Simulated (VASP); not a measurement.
The system is InGaP2.

```
CELL_PARAMETERS angstrom
3.94226 0.00000 0.00000
0.00000 4.00433 0.00000
0.00000 0.00000 5.71260
ATOMIC_POSITIONS crystal
Ga 0.00000 0.00000 0.00095
P 0.00000 0.50000 0.22729
P 0.50000 0.00000 0.77035
In 0.50000 0.50000 0.50140
```

This cell differs from its parent crystal: uniaxial x strain -1.6%.

Base run:

- Program: VASP 6.6.1
- Functional: PBE
- Potentials or basis: VASP PAW PBE potentials, release 64 (Ga_d, P, In_d)
- Cutoff: 520 eV
- k mesh: 6 × 6 × 4
- Occupations: fermi-dirac, width 0.02 eV
- Spin: no spin polarisation

Its results: band gap on the k mesh 0.94 eV, direct; pressure 3.2 GPa; largest force 0.021 eV/Å.

Problem. The run is repeated on the same cell with these changes: functional from PBE to r2SCAN; occupations from fermi-dirac, width 0.02 eV to gaussian, width 0.01 eV. What comes out?

Solution. Band gap on the k mesh 1.36 eV, direct; pressure 1.1 GPa; largest force 0.012 eV/Å.

Caveats: spin-orbit coupling is left out, which moves the levels of the heavy elements; the PAW data sets were made with another functional, which shifts forces and pressure a little (some runs).

A k mesh can miss the band edges.

Wall times with 4 atoms in the input: PBE single point, 38 s; r2SCAN single point, 2.6 min. They ran on one MPI rank of AMD EPYC 9R45 (Zen 5). Launch command: `mpirun -np 1 vasp_std > vasp.out`. The times give a sense of scale, and aren't a controlled comparison. The hosts were shared with other jobs, which can slow a run.
